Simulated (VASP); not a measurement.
# Ag (Fm-3m) in VASP: relaxation of volume and atoms at fixed shape with PBEsol

Aim: the relaxation of volume and atoms at fixed shape of Ag with PBEsol.

Program: VASP 6.6.1. These are calculated values, not measurements. Logs are shortened: lines on timing, memory, paths and dates and some standing lists are left out, and cuts for length are marked.

### 1 The cell of the first run

Symmetry: Fm-3m, No. 225, cubic system. Conventional cell: a = 4.085 Å, b = 4.085 Å, c = 4.085 Å, α = 90.00°, β = 90.00°, γ = 90.00°. Ag (site symmetry m-3m) has 12 Ag at 2.89 Å within 3.8 Å.

### 2 Relaxation of volume and atoms at fixed shape, PBEsol

INCAR

```
PREC = Accurate
ENCUT = 500
EDIFF = 1E-7
ISMEAR = -1
SIGMA = 0.02
LREAL = F
LASPH = T
NELM = 120
ALGO = Normal
ISIF = 8
LWAVE = F
LCHARG = F
GGA = PS
IBRION = 2
NSW = 80
EDIFFG = -0.03
GGA_COMPAT = F
NELMIN = 4
```

KPOINTS

```
Automatic mesh
0
Gamma
  20 20 20
```

POSCAR

```
Ag
1.0
    0.0000000000      2.0427500000      2.0427500000
    2.0427500000      0.0000000000      2.0427500000
    2.0427500000      2.0427500000      0.0000000000
Ag
1
Direct
    0.0000000000      0.0000000000      0.0000000000
```

Potentials or basis: VASP PAW PBE potentials, release 64 (Ag).

Command:

```bash
$ cat potpaw_PBE.64/Ag/POTCAR > POTCAR
$ mpirun -np 1 vasp_std > vasp.out
```

OUTCAR:

```text
PREC = Accurate
   ENCUT = 500
   EDIFF = 1E-7
   ISMEAR = -1
   LREAL = F
   LASPH = T
   NELM = 120
   ISIF = 8
   GGA = PS
   IBRION = 2
   NSW = 80
   EDIFFG = -0.03
   NELMIN = 4

 ion  position               nearest neighbor table
   1  0.000  0.000  0.000-

  LATTYP: Found a face centered cubic cell.
 ALAT       =     4.0855000000

  Lattice vectors:

 A1 = (   0.0000000000,   2.0427500000,   2.0427500000)
 A2 = (   2.0427500000,   0.0000000000,   2.0427500000)
 A3 = (   2.0427500000,   2.0427500000,   0.0000000000)

Analysis of symmetry for initial positions (statically):
=====================================================================
 Subroutine PRICEL returns:
 Original cell was already a primitive cell.

 Routine SETGRP: Setting up the symmetry group for a
 face centered cubic supercell.

 Subroutine GETGRP returns: Found 48 space group operations
 (whereof 48 operations were pure point group operations)
 out of a pool of 48 trial point group operations.

The static configuration has the point symmetry O_h .

Analysis of symmetry for dynamics (positions and initial velocities):
=====================================================================
 Subroutine PRICEL returns:
 Original cell was already a primitive cell.

 Routine SETGRP: Setting up the symmetry group for a
 face centered cubic supercell.

 Subroutine GETGRP returns: Found 48 space group operations
 (whereof 48 operations were pure point group operations)
 out of a pool of 48 trial point group operations.

The dynamic configuration has the point symmetry O_h .

 Subroutine INISYM returns: Found 48 space group operations
 (whereof 48 operations are pure point group operations),
 and found     1 'primitive' translations

----------------------------------------------------------------------------------------

                                     Primitive cell

  volume of cell :      17.0481

  direct lattice vectors                    reciprocal lattice vectors
     0.000000000  2.042750000  2.042750000    -0.244768082  0.244768082  0.244768082
     2.042750000  0.000000000  2.042750000     0.244768082 -0.244768082  0.244768082
     2.042750000  2.042750000  0.000000000     0.244768082  0.244768082 -0.244768082

  length of vectors
     2.888884755  2.888884755  2.888884755     0.423950755  0.423950755  0.423950755

  position of ions in fractional coordinates (direct lattice)
     0.000000000  0.000000000  0.000000000

  ion indices of the primitive-cell ions
[... 85 lines left out ...]
   NELECT =      11.0000    total number of electrons
   NUPDOWN=      -1.0000    fix difference up-down
   EMIN   =  10.00;   EMAX   =-10.00  energy-range for DOS
   EFERMI =   0.00;   METHOD = LEGACY
   ISMEAR =    -1;   SIGMA  =   0.02  broadening in eV -4-tet -1-fermi 0-gaus
   EFERMI_NEDOS =   21; number of points for ismear=-14 and -15
   IALGO  =     38    algorithm
   IMIX   =      4    mixing-type and parameters
     AMIX     =   0.40;   BMIX     =  1.00
     AMIX_MAG =   1.60;   BMIX_MAG =  1.00
  volume/ion in A,a.u.               =      17.05       115.05
  Fermi-wavevector in a.u.,A,eV,Ry     =   1.414644  2.673290 27.228221  2.001218
  Thomas-Fermi vector in A             =   2.536165
   LORBIT       =      0    0 simple, 1 ext, 2 COOP (PROOUT), +10 PAW based schemes
   GGA     = PS    functional components
   LHFCALC =     F    Hartree Fock is set to
   AEXX    =    0.0000 exact exchange contribution
   IVDW    =     0    specifies the selected vdW correction
   LEPSILON=     F    determine dielectric tensor
   LRPA    =     F    only Hartree local field effects (RPA)
 conjugate gradient relaxation of ions
 non-spin polarized calculation
  energy-cutoff  :      500.00
  volume of cell :       17.05
 maximum number of plane-waves:       445
 NGX is ok and might be reduce to    24

--------------------------------------- Ionic step        1  -------------------------------------------

 number of electron      10.9999999 magnetization

 Free energy of the ion-electron system (eV)
  ---------------------------------------------------
  ext. energy  EPLUGINS =         0.00000000
  ---------------------------------------------------
  free energy    TOTEN  =        -3.30827704 eV

  energy without entropy =       -3.30815154  energy(sigma->0) =       -3.30821429

------------------------ aborting loop because EDIFF is reached ----------------------------------------

  FORCE on cell =-STRESS in cart. coord.  units (eV):
  Direction    XX          YY          ZZ          XY          YZ          ZX
  --------------------------------------------------------------------------------------
  -------------------------------------------------------------------------------------
  Total       -0.2884459     -0.2884459     -0.2884459     -0.0000000      0.0000000     -0.0000000
  in kB      -27.1081108    -27.1081108    -27.1081108     -0.0000000      0.0000000     -0.0000000
  external PRESSURE =     -27.1081108 kB  Pullay stress =       0.0000000 kB
[... 57 lines left out ...]
--------------------------------------- Ionic step        3  -------------------------------------------

 number of electron      11.0000001 magnetization

 Free energy of the ion-electron system (eV)
  ---------------------------------------------------
  ext. energy  EPLUGINS =         0.00000000
  ---------------------------------------------------
  free energy    TOTEN  =        -3.31187659 eV

  energy without entropy =       -3.31173726  energy(sigma->0) =       -3.31180693

 E-fermi :   8.5668     XC(G=0): -12.5596

 val. band max:        8.5323017925   @ k =   0.5000   0.3500   0.1500
 cond. band min:       8.6245812226   @ k =   0.5000   0.1000   0.0000
 fundamental gap:      0.0922794301
 Fermi energy:         8.5668219219

 k-point     1 :       0.0000    0.0000    0.0000
  band No.  band energies     occupation
      1       0.5641      2.00000
      2       3.7189      2.00000
      3       3.7189      2.00000
      4       3.7189      2.00000
      5       4.8124      2.00000
      6       4.8124      2.00000
      7      24.6158      0.00000
      8      28.3344      0.00000
      9      28.3344      0.00000
[... 265 lines left out ...]
 k-point    24 :      -0.3500    0.0500    0.0000
  band No.  band energies     occupation
      1       2.1710      2.00000
      2       3.7756      2.00000
      3       3.8189      2.00000
      4       5.1027      2.00000
      5       5.2757      2.00000
      6       6.2159      2.00000
      7      15.5132      0.00000
      8      24.2142      0.00000
      9      26.3523      0.00000

 [... further k-points ...]
[... 5 lines left out ...]
  --------------------------------------------------------------------------------------
  -------------------------------------------------------------------------------------
  Total       -0.0000158     -0.0000158     -0.0000158      0.0000000      0.0000000     -0.0000000
  in kB       -0.0015204     -0.0015204     -0.0015204      0.0000000      0.0000000     -0.0000000
  external PRESSURE =      -0.0015204 kB  Pullay stress =       0.0000000 kB
[... 16 lines left out ...]
  FREE ENERGIE OF THE ION-ELECTRON SYSTEM (eV)
  ---------------------------------------------------
  free  energy   TOTEN  =        -3.3118765943 eV

  energy  without entropy=       -3.3117372584  energy(sigma->0) =       -3.31180693

 reached required accuracy - stopping structural energy minimisation
```

OSZICAR:

```text
N       E                     dE             d eps       ncg     rms          rms(c)
DAV:   1     0.416953478786E+02    0.41695E+02   -0.56079E+03  4816   0.107E+03
DAV:   2    -0.329923066896E+01   -0.44995E+02   -0.42901E+02  4740   0.202E+02
[... 21 lines left out ...]
DAV:   1    -0.335778240346E+01   -0.47829E-01   -0.87302E-01  4677   0.116E+01    0.138E+00
DAV:   2    -0.331334604329E+01    0.44436E-01   -0.19150E-01  4660   0.480E+00    0.454E-01
DAV:   3    -0.331216639061E+01    0.11797E-02   -0.30502E-03  4761   0.557E-01    0.300E-01
DAV:   4    -0.331187484957E+01    0.29154E-03   -0.39131E-04  4855   0.191E-01    0.117E-02
DAV:   5    -0.331187600952E+01   -0.11599E-05   -0.12401E-05  4965   0.351E-02    0.537E-03
DAV:   6    -0.331187659328E+01   -0.58376E-06   -0.79159E-07  4939   0.104E-02    0.440E-04
DAV:   7    -0.331187659425E+01   -0.97816E-09   -0.24897E-09  2645   0.585E-04
   3 F= -.33118766E+01 E0= -.33118069E+01  d E =-.359955E-02
```

CONTCAR:

```text
Ag
   1.00000000000000
     0.0000000000000000    2.0261139237191887    2.0261139237191887
     2.0261139237191887    0.0000000000000000    2.0261139237191887
     2.0261139237191887    2.0261139237191887    0.0000000000000000
  Ag
     1
Direct
     0.0000000000000000    0.0000000000000000    0.0000000000000000

  0.00000000E+00  0.00000000E+00  0.00000000E+00
```

Wall time 51 s (1 thread of Intel Xeon 8481C, shared host); peak memory 0.18 GiB.

What came out:

* Free energy: -3.3119 eV
* Relaxed volume: 16.63 Å³/atom
* Relaxed cell: a = 2.865 Å, b = 2.865 Å, c = 2.865 Å, α = 60.00°, β = 60.00°, γ = 60.00°
* Space group after relaxing (to 0.1 Å): Fm-3m (No. 225)
* Energy gained by relaxing: 3.6 meV/atom
* Ionic steps: 3
* Pressure after relaxing: 0.0 GPa
* Band gap on the k mesh: zero (an odd number of electrons rules out a gap without spin polarisation)

Step by step:
| step | energy change (eV) | largest force (eV/Å) | pressure (GPa) | volume (Å³) |
| --- | --- | --- | --- | --- |
| 1 | 0.0000 | 0.0000 | -2.71 | 17.05 |
| 2 | -0.0017 | 0.0000 | 2.19 | 16.35 |
| 3 | -0.0036 | 0.0000 | 0.00 | 16.63 |

Final structure:
```
CELL_PARAMETERS angstrom
0.00000 2.02611 2.02611
2.02611 0.00000 2.02611
2.02611 2.02611 0.00000
ATOMIC_POSITIONS crystal
Ag 0.00000 0.00000 0.00000
```

Levels at points of the mesh, in eV from the Fermi level:
```tsv
k point	band 3	band 4	band 5	band 6	band 7	band 8	band 9
(0.00, 0.00, 0.00)	-4.85	-4.85	-3.75	-3.75	16.05	19.77	19.77
(0.50, 0.00, 0.00)	-4.87	-2.92	-2.92	-0.52	3.74	15.29	18.08
(0.50, 0.50, 0.00)	-2.95	-2.70	-2.70	1.53	6.92	10.74	10.74
```

Caveat: the PAW data sets were made with another functional, which shifts forces and pressure a little.

The gap in the log of VASP goes by the Fermi energy; the results here count the filled bands.